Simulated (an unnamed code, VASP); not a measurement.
One calculation of SiC, two programs

```
Si C
1.0
     3.04557    0.00000    0.00000
    -1.52278    2.63754    0.00000
     0.00000    0.00000   22.60000
Si C
1 1
Direct
  0.33333 0.66667 0.33751
  0.66667 0.33333 0.33733
```

Alike in both runs: task single point; functional r2SCAN; dispersion rVV10; k mesh 12 × 12 × 1; occupations gaussian, width 0.04 eV; no spin polarisation.

```csv
,VASP,unnamed code
version,VASP 6.6.1,unnamed code
potentials or method,"VASP PAW PBE potentials, release 64 (Si, C), cutoff 580 eV","scalar-relativistic, plane waves, PAW"
valence electrons in the cell,8,8
```

|  | VASP | unnamed code | unnamed code less VASP |
| --- | --- | --- | --- |
| gap on the k mesh at the Fermi level (eV) | 2.92 | 2.93 | +0.008 |
| least direct gap on the mesh (eV) | 3.02 | 3.03 | +0.012 |
| rms of the force components (eV/Å) | 0.014 | 0.014 | -0.0003 |

VASP's potentials were made for PBE, not for r2SCAN. Atom by atom the forces differ by 0.000 eV/Å (rms over components). The unnamed code's warnings: xc potential rough in thin density.

Time and hardware:

- unnamed code: 9.1 s of wall time on 2 threads of an Intel Xeon 6975P-C (Granite Rapids), started by `dft run input.yaml --threads 2 --pin off --max-ram 5120MiB --backend cpu --events-out ev --progress --plain --runs-dir out`.

Each run was timed once on a shared host, so it is rough. A time includes anything else that the run computed. The unnamed code was a development build.
